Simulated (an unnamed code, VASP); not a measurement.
Two plane-wave programs on WS2

```
S W
1.0
     3.15552    0.00000    0.00000
    -1.57776    2.73276    0.00000
     0.00000    0.00000   24.34000
S W
2 1
Direct
  0.66667 0.33333 0.30858
  0.66667 0.33333 0.43593
  0.33333 0.66667 0.37226
```

Alike in both runs: task single point; functional LDA; k mesh 12 × 12 × 1; occupations gaussian, width 0.04 eV; no spin polarisation.

|  | VASP | unnamed code |
| --- | --- | --- |
| version | VASP 6.6.1 | unnamed code |
| potentials or method | VASP PAW LDA potentials, release 64 (S, W_sv), cutoff 400 eV | scalar-relativistic, plane waves, PAW |
| valence electrons in the cell | 26 | 26 |

```csv
,VASP,unnamed code,unnamed code less VASP
gap on the k mesh at the Fermi level (eV),1.86,1.85,-0.012
least direct gap on the mesh (eV),1.86,1.85,-0.012
rms of the force components (eV/Å),0.019,0.004,-0.0156
```

LDA's correlation is that of Perdew and Zunger in VASP and of Perdew and Wang (1992) in the unnamed code. The unnamed code's warnings: xc potential rough in thin density.

Spin-orbit coupling is off throughout.

Cost of the runs:

|  | VASP | unnamed code |
| --- | --- | --- |
| wall time | not given | 3.8 s |
| run on | 1 core | 2 threads |
| processor | AMD EPYC 7R13 | Intel Xeon Platinum 8488C (Sapphire Rapids) |
| launch command | `mpirun -np 1 vasp_std > vasp.out` | `dft run input.yaml --threads 2 --pin off --max-ram 5120MiB --backend cpu --events-out ev --progress --plain --runs-dir out` |

Each run was timed once on a shared host, so it is rough. A time includes anything else that the run computed. The unnamed code was a development build.
